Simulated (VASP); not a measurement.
TaTe: single point with r2SCAN

The system is TaTe.

```xyz
4
Lattice="0.0000 2.9115 2.9115 5.8346 2.9115 2.9115 5.8346 5.8231 0.0000" Properties=species:S:1:pos:R:3 pbc="T T T"
Ta    2.9173    2.9115    2.9115
Ta    5.8346    5.8231    2.9115
Te    0.0000    0.0000    0.0000
Te    2.9173    2.9115    0.0000
```

| Property | Result |
| --- | --- |
| Program | VASP 6.6.1 |
| Task | single point |
| Functional | r2SCAN |
| Potentials or basis | VASP PAW PBE potentials, release 64 (Ta_pv, Te) |
| Cutoff | 520 eV |
| k mesh | 10 × 10 × 5 |
| Occupations | gaussian, width 0.05 eV |
| Spin | collinear spin |
| Starting moments | [1.55, -1.55, 0.0, 0.0] μB |
| Dipole correction | no |
| Further INCAR settings | ALGO = Normal; EDIFF = 1e-06; NBANDS = 29 |

- Pressure: -2.4 GPa
- Band gap on the k mesh: zero (filled and empty bands overlap)
- Net moment: 0.00 μB per cell
- Site moments: Ta +1.52, -1.52; Te +0.00, -0.00 μB
- Valence electrons inside the program's atomic spheres: Ta 8.74; Te 3.53

Levels at points of the mesh, in eV from the Fermi level:
Spin up:
| k point | band 13 | band 14 | band 15 | band 16 | band 17 | band 18 | band 19 | band 20 | band 21 | band 22 |
| --- | --- | --- | --- | --- | --- | --- | --- | --- | --- | --- |
| (0.00, 0.00, 0.00) | -1.89 | -1.89 | -1.86 | -1.42 | -1.42 | -0.77 | -0.69 | -0.48 | -0.29 | 0.53 |
| (0.50, 0.00, 0.00) | -4.56 | -4.55 | -0.27 | -0.12 | -0.06 | 1.81 | 1.87 | 1.87 | 2.29 | 2.39 |
| (0.50, 0.50, 0.00) | -3.58 | -3.54 | -2.69 | -2.69 | -0.85 | 0.26 | 0.29 | 0.45 | 0.61 | 1.68 |
Spin down:
| k point | band 13 | band 14 | band 15 | band 16 | band 17 | band 18 | band 19 | band 20 | band 21 | band 22 |
| --- | --- | --- | --- | --- | --- | --- | --- | --- | --- | --- |
| (0.00, 0.00, 0.00) | -1.89 | -1.89 | -1.86 | -1.42 | -1.42 | -0.77 | -0.69 | -0.48 | -0.29 | 0.53 |
| (0.50, 0.00, 0.00) | -4.56 | -4.55 | -0.27 | -0.12 | -0.06 | 1.81 | 1.87 | 1.87 | 2.29 | 2.39 |
| (0.50, 0.50, 0.00) | -3.58 | -3.54 | -2.69 | -2.69 | -0.85 | 0.26 | 0.29 | 0.45 | 0.61 | 1.68 |

It took 58 min on 1 thread of Intel Xeon 8259CL, on a shared host, peak memory 0.64 GiB.

Caveat: the PAW data sets were made with another functional, which shifts forces and pressure a little; spin-orbit coupling is left out, which moves the levels of the heavy elements.
